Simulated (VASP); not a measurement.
# BeC3 (I4/mmm) in VASP: single point with PBE

Aim: the single point of BeC3 with PBE.

Program: VASP 6.6.1. These are calculated values, not measurements. Logs are shortened: lines on timing, memory, paths and dates and some standing lists are left out, and cuts for length are marked.

## Step 1: The cell of the first run

It takes space group I4/mmm (No. 139, tetragonal). The conventional cell has a = 3.587 Å, b = 3.587 Å, c = 7.250 Å, α = 90.00°, β = 90.00°, γ = 90.00°. Within 3.3 Å of Be (site symmetry 4/mmm) lie 12 C at 2.54 to 2.55 Å. C (site symmetry -4m2) has 8 C at 2.54 to 2.55 Å and 4 Be at 2.55 Å within 3.3 Å. Within 3.3 Å of C (site symmetry 4/mmm) lie 4 Be at 2.54 Å and 8 C at 2.55 Å.

The cell was generated, and may not be a known phase.

## Step 2: Single point, PBE

INCAR reads:

```
SYSTEM = BeC3
ALGO     = Normal         ! electronic algorithm
EDIFF    = 1E-7           ! SCF threshold, eV
ENCUT    = 520            ! plane-wave cutoff, eV
GGA      = PE             ! functional
ISIF     = 2              ! what is computed and relaxed
ISMEAR   = 0              ! smearing method
LASPH    = .True.         ! aspherical terms in the spheres
LCHARG   = .False.        ! write CHGCAR
LREAL    = .False.        ! projectors in reciprocal space
LWAVE    = .False.        ! write WAVECAR
NBANDS   = 15             ! bands
NELM     = 60             ! most SCF steps
PREC     = Accurate       ! precision mode
SIGMA    = 0.1            ! smearing width, eV
```

KPOINTS reads:

```
k-points
0
Gamma
  6 6 6
  0 0 0
```

POSCAR reads:

```
BeC3
1.0
   -1.7935602200      1.7935602200      3.6247688700
    1.7935602200     -1.7935602200      3.6247688700
    1.7935602200      1.7935602200     -3.6247688700
Be C
1 3
Direct
    0.0000000000      0.0000000000      0.0000000000
    0.7500000000      0.2500000000      0.5000000000
    0.2500000000      0.7500000000      0.5000000000
    0.5000000000      0.5000000000      0.0000000000
```

Potentials or basis: VASP PAW PBE potentials, release 64 (Be, C).

The run is started by

```bash
cat potpaw_PBE.64/Be/POTCAR potpaw_PBE.64/C/POTCAR > POTCAR
mpirun -np 1 vasp_std > vasp.out
```

OUTCAR:

```text
SYSTEM = BeC3
   EDIFF = 1E-7
   ENCUT = 520
   GGA = PE
   ISIF = 2
   ISMEAR = 0
   LASPH = .True.
   LREAL = .False.
   NELM = 60
   PREC = Accurate

 ion  position               nearest neighbor table
   1  0.000  0.000  0.000-
   2  0.750  0.250  0.500-
   3  0.250  0.750  0.500-
   4  0.500  0.500  0.000-

  LATTYP: Found a body centered tetragonal cell.
 ALAT       =     3.5871204400
 C/A-ratio  =     2.0209908926

  Lattice vectors:

 A1 = (  -1.7935602200,   1.7935602200,   3.6247688700)
 A2 = (   1.7935602200,  -1.7935602200,   3.6247688700)
 A3 = (   1.7935602200,   1.7935602200,  -3.6247688700)

Analysis of symmetry for initial positions (statically):
=====================================================================
 Subroutine PRICEL returns:
 Original cell was already a primitive cell.

 Routine SETGRP: Setting up the symmetry group for a
 body centered tetragonal supercell.

 Subroutine GETGRP returns: Found 16 space group operations
 (whereof 16 operations were pure point group operations)
 out of a pool of 16 trial point group operations.

The static configuration has the point symmetry D_4h.

Analysis of symmetry for dynamics (positions and initial velocities):
=====================================================================
 Subroutine PRICEL returns:
 Original cell was already a primitive cell.

 Routine SETGRP: Setting up the symmetry group for a
 body centered tetragonal supercell.

 Subroutine GETGRP returns: Found 16 space group operations
 (whereof 16 operations were pure point group operations)
 out of a pool of 16 trial point group operations.

The dynamic configuration has the point symmetry D_4h.

 Subroutine INISYM returns: Found 16 space group operations
 (whereof 16 operations are pure point group operations),
 and found     1 'primitive' translations

----------------------------------------------------------------------------------------

                                     Primitive cell

  volume of cell :      46.6415

  direct lattice vectors                    reciprocal lattice vectors
    -1.793560220  1.793560220  3.624768870     0.000000000  0.278775139  0.137939830
     1.793560220 -1.793560220  3.624768870     0.278775139  0.000000000  0.137939830
     1.793560220  1.793560220 -3.624768870     0.278775139  0.278775139  0.000000000

  length of vectors
     4.424100574  4.424100574  4.424100574     0.311035327  0.311035327  0.394247583

  position of ions in fractional coordinates (direct lattice)
     0.000000000  0.000000000  0.000000000
     0.750000000  0.250000000  0.500000000
     0.250000000  0.750000000  0.500000000
     0.500000000  0.500000000  0.000000000

  ion indices of the primitive-cell ions
   primitive index   ion index
                 1           1
                 2           2
                 3           3
                 4           4

----------------------------------------------------------------------------------------

 KPOINTS: k-points

Automatic generation of k-mesh.
 Grid dimensions read from file:
 generate k-points for:    6    6    6

 Generating k-lattice:

  Cartesian coordinates                     Fractional coordinates (reciprocal lattice)
     0.000000000  0.046462523  0.022989972     0.166666667 -0.000000000  0.000000000
     0.046462523  0.000000000  0.022989972    -0.000000000  0.166666667  0.000000000
     0.046462523  0.046462523  0.000000000     0.000000000  0.000000000  0.166666667

  Length of vectors
     0.051839221  0.051839221  0.065707930

  Shift w.r.t. Gamma in fractional coordinates (k-lattice)
     0.000000000  0.000000000  0.000000000

 Subroutine IBZKPT returns following result:
 ===========================================

 Found     30 irreducible k-points:

 Following reciprocal coordinates:
            Coordinates               Weight
  0.000000  0.000000  0.000000      1.000000
  0.166667 -0.000000  0.000000      8.000000
  0.333333  0.000000  0.000000      8.000000
  0.500000  0.000000  0.000000      4.000000
  0.166667  0.166667  0.000000      8.000000
  0.333333  0.166667  0.000000     16.000000
[... 16 lines left out ...]
 -0.333333 -0.333333  0.166667      8.000000
 -0.166667 -0.333333  0.166667      8.000000
 [... further k-points ...]
   k-points           NKPTS =     30   k-points in BZ     NKDIM =     30   number of bands    NBANDS=     15
   number of dos      NEDOS =    301   number of ions     NIONS =      4
   total plane-waves  NPLWV =  46656
   dimension x,y,z NGX =    36 NGY =   36 NGZ =   36
   dimension x,y,z NGXF=    72 NGYF=   72 NGZF=   72
   ions per type =               1   3
   NGX,Y,Z   is equivalent  to a cutoff of  13.53, 13.53, 13.53 a.u.
   NGXF,Y,Z  is equivalent  to a cutoff of  27.06, 27.06, 27.06 a.u.
 SYSTEM =  BeC3
   PREC   = accura    normal or accurate (medium, high low for compatibility)
   ISTART =      0    job   : 0-new  1-cont  2-samecut
   ICHARG =      2    charge: 1-file 2-atom 10-const
   ISPIN  =      1    spin polarized calculation?
   LNONCOLLINEAR =      F non collinear calculations
   LSORBIT =      F    spin-orbit coupling
   LASPH  =      T    aspherical Exc in radial PAW
   ENCUT  =  520.0 eV  38.22 Ry    6.18 a.u.   8.23  8.23  8.23*2*pi/ulx,y,z
   NELM   =     60;   NELMIN=  2; NELMDL= -5     # of ELM steps
   EDIFF  = 0.1E-06   stopping-criterion for ELM
   LREAL  =      F    real-space projection
   EDIFFG = 0.1E-05   stopping-criterion for IOM
   NSW    =      0    number of steps for IOM
   IBRION =     -1    ionic relax: 0-MD 1-quasi-New 2-CG
   NFREE  =      0    steps in history (QN), initial steepest desc. (CG)
   ISIF   =      2    stress and relaxation
   ISYM   =      2    0-nonsym 1-usesym 2-fastsym
   POTIM  = 0.5000    time-step for ionic-motion
   TEBEG  =    0.0;   TEEND  =   0.0 temperature during run
   PSTRESS=    0.0 pullay stress
   NELECT =      14.0000    total number of electrons
   NUPDOWN=      -1.0000    fix difference up-down
   EMIN   =  10.00;   EMAX   =-10.00  energy-range for DOS
   EFERMI =   0.00;   METHOD = LEGACY
   ISMEAR =     0;   SIGMA  =   0.10  broadening in eV -4-tet -1-fermi 0-gaus
   EFERMI_NEDOS =   21; number of points for ismear=-14 and -15
   IALGO  =     38    algorithm
   IMIX   =      4    mixing-type and parameters
     AMIX     =   0.40;   BMIX     =  1.00
     AMIX_MAG =   1.60;   BMIX_MAG =  1.00
  volume/ion in A,a.u.               =      11.66        78.69
  Fermi-wavevector in a.u.,A,eV,Ry     =   1.096125  2.071376 16.347265  1.201490
  Thomas-Fermi vector in A             =   2.232461
   LORBIT       =      0    0 simple, 1 ext, 2 COOP (PROOUT), +10 PAW based schemes
   GGA     = PE    functional components
   LHFCALC =     F    Hartree Fock is set to
   AEXX    =    0.0000 exact exchange contribution
   IVDW    =     0    specifies the selected vdW correction
   LEPSILON=     F    determine dielectric tensor
   LRPA    =     F    only Hartree local field effects (RPA)
 non-spin polarized calculation
 Gauss-broadening in eV      SIGMA  =   0.10
  energy-cutoff  :      520.00
  volume of cell :       46.64
 maximum number of plane-waves:      1273
 NGX is ok and might be reduce to    36

 number of electron      14.0000000 magnetization

 Free energy of the ion-electron system (eV)
  ---------------------------------------------------
  ext. energy  EPLUGINS =         0.00000000
  ---------------------------------------------------
  free energy    TOTEN  =       -16.69714746 eV

  energy without entropy =      -16.68265501  energy(sigma->0) =      -16.68990124

 E-fermi :   2.9595     XC(G=0): -10.1868

 val. band max:        2.9399003847   @ k =   0.3333   0.1667   0.0000
 cond. band min:       2.9724602487   @ k =  -0.1667   0.5000   0.1667
 fundamental gap:      0.0325598640
 Fermi energy:         2.9594715431

 k-point     1 :       0.0000    0.0000    0.0000
  band No.  band energies     occupation
      1     -10.2086      2.00000
      2      -3.3841      2.00000
      3      -3.0006      2.00000
      4      -0.5293      2.00000
      5       1.2572      2.00000
      6       1.2572      2.00000
      7       2.2273      2.00000
      8       2.2273      2.00000
      9       3.2031      0.00057
     10       4.8953      0.00000
     11       5.8441      0.00000
     12       5.8441      0.00000
     13       6.0722      0.00000
     14      10.6921      0.00000
     15      11.4228      0.00000

 k-point     2 :       0.1667   -0.0000    0.0000
  band No.  band energies     occupation
      1      -9.9044      2.00000
      2      -3.8828      2.00000
      3      -3.5803      2.00000
      4      -0.1638      2.00000
      5       0.8784      2.00000
      6       1.2038      2.00000
      7       1.5764      2.00000
      8       2.7060      1.99966
      9       4.2636      0.00000
     10       5.2614      0.00000
     11       5.3316      0.00000
     12       5.5515      0.00000
     13       7.0424      0.00000
     14      10.5579      0.00000
     15      10.8723      0.00000

 k-point     3 :       0.3333    0.0000    0.0000
  band No.  band energies     occupation
      1      -9.0220      2.00000
      2      -5.5425      2.00000
      3      -4.1029      2.00000
      4      -0.6564      2.00000
      5       1.4142      2.00000
      6       1.5961      2.00000
      7       1.7316      2.00000
      8       3.1810      0.00173
      9       4.4214      0.00000
     10       4.7455      0.00000
     11       5.1463      0.00000
     12       6.3229      0.00000
     13       8.1817      0.00000
     14       9.7598      0.00000
     15      10.2670      0.00000

 k-point     4 :       0.5000    0.0000    0.0000
  band No.  band energies     occupation
      1      -8.0028      2.00000
      2      -6.9425      2.00000
      3      -4.2780      2.00000
      4      -0.9727      2.00000
      5       1.7646      2.00000
      6       1.9560      2.00000
      7       2.1925      2.00000
      8       2.7801      1.98882
      9       4.2168      0.00000
     10       5.0416      0.00000
     11       5.0881      0.00000
     12       6.6068      0.00000
     13       8.9935      0.00000
     14       9.0780      0.00000
     15       9.5216      0.00000
[... 307 lines left out ...]
 k-point    22 :      -0.1667    0.5000    0.1667
  band No.  band energies     occupation
      1      -8.3795      2.00000
      2      -6.3616      2.00000
      3      -4.8956      2.00000
      4      -0.3835      2.00000
      5       0.7858      2.00000
      6       1.9250      2.00000
      7       2.9725      0.85426
      8       3.9463      0.00000
      9       4.2473      0.00000
     10       5.1058      0.00000
     11       5.1479      0.00000
     12       6.1740      0.00000
     13       8.5604      0.00000
     14       9.4865      0.00000
     15       9.9428      0.00000

 k-point    23 :      -0.3333   -0.3333    0.1667
  band No.  band energies     occupation
      1      -8.8163      2.00000
      2      -5.9975      2.00000
      3      -4.4649      2.00000
      4      -1.2559      2.00000
      5       1.2556      2.00000
      6       1.7285      2.00000
      7       3.3151      0.00000
      8       3.8698      0.00000
      9       4.5396      0.00000
     10       5.2409      0.00000
     11       5.2646      0.00000
     12       6.4082      0.00000
     13       8.0809      0.00000
     14       9.8960      0.00000
     15      10.6327      0.00000

 k-point    24 :      -0.1667   -0.3333    0.1667
  band No.  band energies     occupation
      1      -9.4409      2.00000
      2      -5.3368      2.00000
      3      -3.9127      2.00000
      4      -0.1102      2.00000
      5       0.3721      2.00000
      6       1.4896      2.00000
      7       2.6758      1.99994
      8       3.8963      0.00000
      9       4.7167      0.00000
     10       4.9046      0.00000
     11       5.6015      0.00000
     12       5.7515      0.00000
     13       7.8929      0.00000
     14      10.3452      0.00000
     15      10.5919      0.00000

 [... further k-points ...]

------------------------ aborting loop because EDIFF is reached ----------------------------------------

  FORCE on cell =-STRESS in cart. coord.  units (eV):
  Direction    XX          YY          ZZ          XY          YZ          ZX
  --------------------------------------------------------------------------------------
  -------------------------------------------------------------------------------------
  Total       -9.4616859     -9.4616859     -8.6037196      0.0000000      0.0000000      0.0000000
  in kB     -325.0175935   -325.0175935   -295.5456655      0.0000000      0.0000000      0.0000000
  external PRESSURE =    -315.1936175 kB  Pullay stress =       0.0000000 kB

 VOLUME and BASIS-vectors are now :
 -----------------------------------------------------------------------------
  energy-cutoff  :      520.00
  volume of cell :       46.64
      direct lattice vectors                 reciprocal lattice vectors
    -1.793560220  1.793560220  3.624768870     0.000000000  0.278775139  0.137939830
     1.793560220 -1.793560220  3.624768870     0.278775139  0.000000000  0.137939830
     1.793560220  1.793560220 -3.624768870     0.278775139  0.278775139  0.000000000

 POSITION                                       TOTAL-FORCE (eV/Angst)
 -----------------------------------------------------------------------------------
      0.00000      0.00000      0.00000        -0.000000     -0.000000      0.000000
     -0.00000      1.79356      1.81238         0.000000     -0.000000     -0.000000
      1.79356     -0.00000      1.81238        -0.000000      0.000000     -0.000000
      0.00000      0.00000      3.62477        -0.000000     -0.000000      0.000000
 -----------------------------------------------------------------------------------
    total drift:                               -0.000000      0.000000     -0.000000

  FREE ENERGIE OF THE ION-ELECTRON SYSTEM (eV)
  ---------------------------------------------------
  free  energy   TOTEN  =       -16.6971474608 eV

  energy  without entropy=      -16.6826550149  energy(sigma->0) =      -16.68990124
```

It took 40 s on 1 thread of AMD EPYC 7R43 (Zen 3), shared host; peak memory 0.16 GiB.

What came out:

```yaml
Free_energy: -16.6971 eV
Pressure: -31.5 GPa
Band_gap_on_the_k_mesh: zero (bands 7 and 8 overlap by 2.41 eV)
```

Levels at points of the mesh, in eV from the Fermi level:
```tsv
k point	band 3	band 4	band 5	band 6	band 7	band 8	band 9	band 10	band 11	band 12
(0.00, 0.00, 0.00)	-5.96	-3.49	-1.70	-1.70	-0.73	-0.73	0.24	1.94	2.88	2.88
(0.50, 0.00, 0.00)	-7.24	-3.93	-1.19	-1.00	-0.77	-0.18	1.26	2.08	2.13	3.65
(0.50, 0.50, 0.00)	-8.44	-4.73	-4.54	-3.58	-0.23	0.14	1.53	3.37	3.94	4.06
(0.50, 0.50, 0.50)	-6.32	-3.36	-3.36	-1.38	1.67	1.92	2.01	2.01	3.28	3.28
```

Caveat: the cell stands under tension.

The gap in the log of VASP goes by the Fermi energy; the results here count the filled bands.